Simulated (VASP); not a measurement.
# BiBF2 in VASP: single point with PBE+D3(BJ)

Aim: the single point of BiBF2 with PBE+D3(BJ).

All numbers are computed with VASP 6.6.1; they aren't measurements. Logs are shortened: lines on timing, memory, paths and dates and some standing lists are left out, and cuts for length are marked.

## Step 1: The cell of the first run

The cell holds a slab with vacuum, 4 atoms: a = 4.085 Å, b = 4.085 Å, c = 32.000 Å, α = 90.00°, β = 90.00°, γ = 120.00°.

## Step 2: Single point, PBE+D3(BJ)

Contents of INCAR:

```
SYSTEM = BiBF2
PREC = Accurate
ENCUT = 520
EDIFF = 1E-6
ISMEAR = 0
SIGMA = 0.1
LREAL = .False.
LASPH = .True.
NELM = 120
ALGO = Normal
ISIF = 2
LWAVE = .False.
LCHARG = .True.
LDIPOL = .True.
IDIPOL = 3
DIPOL = 0.5 0.5 0.495
GGA = PE
IVDW = 12
LELF = .True.
LVHAR = .True.
LVACPOTAV = .True.
NBANDS = 24
GGA_COMPAT = .False.
NELMDL = -8
```

Contents of KPOINTS:

```
Automatic mesh
0
Gamma
  6 6 1
  0 0 0
```

Contents of POSCAR:

```
BiBF2
1.0
    4.0848147690      0.0000000000      0.0000000000
   -2.0424073845      3.5375533597      0.0000000000
    0.0000000000      0.0000000000     32.0000000000
B Bi F
1 1 2
Direct
    0.3333333333      0.6666666667      0.5103731969
    0.6666666667      0.3333333333      0.4896281635
    0.3333333333      0.6666666667      0.5534181523
    0.6666666667      0.3333333333      0.4265804873
```

Potentials or basis: VASP PAW PBE potentials, release 64 (B, Bi_d, F).

The run is started by

```
$ cat potpaw_PBE.64/B/POTCAR potpaw_PBE.64/Bi_d/POTCAR potpaw_PBE.64/F/POTCAR > POTCAR
$ mpirun -np 1 vasp_std > vasp.out
```

OUTCAR:

```text
SYSTEM = BiBF2
   PREC = Accurate
   ENCUT = 520
   EDIFF = 1E-6
   ISMEAR = 0
   LREAL = .False.
   LASPH = .True.
   NELM = 120
   ISIF = 2
   GGA = PE
   IVDW = 12
   NELMDL = -8
 IVDW          = 12

 ion  position               nearest neighbor table
   1  0.333  0.667  0.510-   3 1.38   2 2.45   2 2.45   2 2.45
   2  0.667  0.333  0.490-   4 2.02   1 2.45   1 2.45   1 2.45
   3  0.333  0.667  0.553-   1 1.38
   4  0.667  0.333  0.427-   2 2.02

  LATTYP: Found a hexagonal cell.
 ALAT       =     4.0848147690
 C/A-ratio  =     7.8338925532

  Lattice vectors:

 A1 = (   4.0848147690,   0.0000000000,   0.0000000000)
 A2 = (  -2.0424073845,   3.5375533597,   0.0000000000)
 A3 = (   0.0000000000,   0.0000000000,  32.0000000000)

Analysis of symmetry for initial positions (statically):
=====================================================================
 Subroutine PRICEL returns:
 Original cell was already a primitive cell.

 Routine SETGRP: Setting up the symmetry group for a
 hexagonal supercell.

 Subroutine GETGRP returns: Found  6 space group operations
 (whereof  6 operations were pure point group operations)
 out of a pool of 24 trial point group operations.

The static configuration has the point symmetry C_3v.

Analysis of symmetry for dynamics (positions and initial velocities):
=====================================================================
 Subroutine PRICEL returns:
 Original cell was already a primitive cell.

 Routine SETGRP: Setting up the symmetry group for a
 hexagonal supercell.

 Subroutine GETGRP returns: Found  6 space group operations
 (whereof  6 operations were pure point group operations)
 out of a pool of 24 trial point group operations.

The dynamic configuration has the point symmetry C_3v.

 Subroutine INISYM returns: Found  6 space group operations
 (whereof  6 operations are pure point group operations),
 and found     1 'primitive' translations

----------------------------------------------------------------------------------------

                                     Primitive cell

  volume of cell :     462.4080

  direct lattice vectors                    reciprocal lattice vectors
     4.084814769  0.000000000  0.000000000     0.244809142  0.141340624  0.000000000
    -2.042407385  3.537553360  0.000000000     0.000000000  0.282681248  0.000000000
     0.000000000  0.000000000 32.000000000     0.000000000  0.000000000  0.031250000

  length of vectors
[... 71 lines left out ...]
   NSW    =      0    number of steps for IOM
   IBRION =     -1    ionic relax: 0-MD 1-quasi-New 2-CG
   NFREE  =      0    steps in history (QN), initial steepest desc. (CG)
   ISIF   =      2    stress and relaxation
   ISYM   =      2    0-nonsym 1-usesym 2-fastsym
   POTIM  = 0.5000    time-step for ionic-motion
   TEBEG  =    0.0;   TEEND  =   0.0 temperature during run
   PSTRESS=    0.0 pullay stress
   NELECT =      32.0000    total number of electrons
   NUPDOWN=      -1.0000    fix difference up-down
   EMIN   =  10.00;   EMAX   =-10.00  energy-range for DOS
   EFERMI =   0.00;   METHOD = LEGACY
   ISMEAR =     0;   SIGMA  =   0.10  broadening in eV -4-tet -1-fermi 0-gaus
   EFERMI_NEDOS =   21; number of points for ismear=-14 and -15
   IALGO  =     38    algorithm
   IMIX   =      4    mixing-type and parameters
     AMIX     =   0.40;   BMIX     =  1.00
     AMIX_MAG =   1.60;   BMIX_MAG =  1.00
  volume/ion in A,a.u.               =     115.60       780.12
  Fermi-wavevector in a.u.,A,eV,Ry     =   0.672124  1.270131  6.146450  0.451751
  Thomas-Fermi vector in A             =   1.748150
   LORBIT       =      0    0 simple, 1 ext, 2 COOP (PROOUT), +10 PAW based schemes
   GGA     = PE    functional components
   LHFCALC =     F    Hartree Fock is set to
   AEXX    =    0.0000 exact exchange contribution
   IVDW    =    12    specifies the selected vdW correction
   LEPSILON=     F    determine dielectric tensor
   LRPA    =     F    only Hartree local field effects (RPA)
 non-spin polarized calculation
 Gauss-broadening in eV      SIGMA  =   0.10
  energy-cutoff  :      520.00
  volume of cell :      462.41
 maximum number of plane-waves:     12503
   NGX = 15   NGY = 15   NGZ =119

 dipolmoment           0.000000      0.000000      0.000001 electrons x Angstroem

 number of electron      32.0000030 magnetization

 dipolmoment           0.000000      0.000000     -0.193777 electrons x Angstroem

 Free energy of the ion-electron system (eV)
  ---------------------------------------------------
  ext. energy  EPLUGINS =         0.00000000
  ---------------------------------------------------
  free energy    TOTEN  =       -18.42358048 eV

  energy without entropy =      -18.42035567  energy(sigma->0) =      -18.42196808

 E-fermi :  -4.6090     XC(G=0):  -1.7212

 val. band max:       -4.6815960829   @ k =   0.0000   0.0000   0.0000
 cond. band min:      -4.5728009918   @ k =   0.0000   0.0000   0.0000
 fundamental gap:      0.1087950911
 Fermi energy:        -4.6089802804

 k-point     1 :       0.0000    0.0000    0.0000
  band No.  band energies     occupation
      1     -30.6218      2.00000
      2     -28.6575      2.00000
      3     -27.6159      2.00000
      4     -27.6159      2.00000
      5     -27.5322      2.00000
      6     -27.5322      2.00000
[... 178 lines left out ...]
     23       3.5976      0.00000
     24       4.0844      0.00000

------------------------ aborting loop because EDIFF is reached ----------------------------------------

 Edisp (eV)   -0.35614

 E8    (eV) :    -0.1560

  FORCE on cell =-STRESS in cart. coord.  units (eV):
  Direction    XX          YY          ZZ          XY          YZ          ZX
  --------------------------------------------------------------------------------------
  -------------------------------------------------------------------------------------
  Total      -0.08656    -0.08656     0.47306     0.00000     0.00000    -0.00000
  in kB      -0.29992    -0.29992     1.63908     0.00000     0.00000    -0.00000
  external pressure =        0.35 kB  Pullay stress =        0.00 kB

 VOLUME and BASIS-vectors are now :
 -----------------------------------------------------------------------------
  energy-cutoff  :      520.00
  volume of cell :      462.41
      direct lattice vectors                 reciprocal lattice vectors
     4.084814769  0.000000000  0.000000000     0.244809142  0.141340624  0.000000000
    -2.042407385  3.537553360  0.000000000     0.000000000  0.282681248  0.000000000
     0.000000000  0.000000000 32.000000000     0.000000000  0.000000000  0.031250000

 POSITION                                       TOTAL-FORCE (eV/Angst)
 -----------------------------------------------------------------------------------
     -0.00000      2.35837     16.33194         0.000000     -0.000000     -0.228023
      2.04241      1.17918     15.66810         0.000000     -0.000000      0.134854
     -0.00000      2.35837     17.70938         0.000000      0.000000      0.225134
      2.04241      1.17918     13.65058        -0.000000     -0.000000     -0.131966
 -----------------------------------------------------------------------------------
    total drift:                                0.000000      0.000001     -0.000691

  FREE ENERGIE OF THE ION-ELECTRON SYSTEM (eV)
  ---------------------------------------------------
  free  energy   TOTEN  =       -18.7797170395 eV

  energy  without entropy=      -18.7764922323  energy(sigma->0) =      -18.77810464

 vacuum level on the upper side and lower side of the slab         0.285         2.711
```

OSZICAR:

```text
N       E                     dE             d eps       ncg     rms          rms(c)
DAV:   1     0.312024707442E+03    0.31202E+03   -0.12476E+04   392   0.960E+02
DAV:   2     0.269522424794E+02   -0.28507E+03   -0.27428E+03   472   0.256E+02
DAV:   3    -0.190005902193E+02   -0.45953E+02   -0.45330E+02   400   0.122E+02
[... 19 lines left out ...]
DAV:  23    -0.184235715988E+02   -0.72107E-05   -0.22681E-07   272   0.341E-03    0.347E-04
DAV:  24    -0.184235766545E+02   -0.50557E-05   -0.14906E-07   256   0.176E-03    0.180E-04
DAV:  25    -0.184235789343E+02   -0.22798E-05   -0.73441E-08   272   0.127E-03    0.111E-04
DAV:  26    -0.184235799697E+02   -0.10354E-05   -0.28028E-08   256   0.909E-04    0.549E-05
DAV:  27    -0.184235804822E+02   -0.51249E-06   -0.15259E-08   264   0.673E-04
   1 F= -.18779717E+02 E0= -.18778105E+02  d E =-.322481E-02
```

It took 3.3 min on 1 thread of Intel Xeon 8481C, shared host; peak memory 0.5 GiB.

Results:

- Free energy: -18.7797 eV
- Largest force: 0.228 eV/Å
- Band gap on the k mesh: 0.11 eV
- Dispersion energy per atom: -0.089 eV

Forces on the atoms (eV/Å):
```
B    0.000  0.000 -0.228
Bi   0.000  0.000  0.135
F    0.000  0.000  0.225
F    0.000  0.000 -0.132
```

Levels at points of the mesh, in eV from the valence-band top:
```csv
k point,band 14,band 15,band 16,band 17,band 18,band 19
"(0.00, 0.00, 0.00)",-3.52,0.00,0.00,0.11,1.15,4.03
"(0.50, 0.00, 0.00)",-3.63,-3.39,-1.29,1.49,2.74,5.48
```

Caveat: spin-orbit coupling is left out, which moves the levels of the heavy elements.
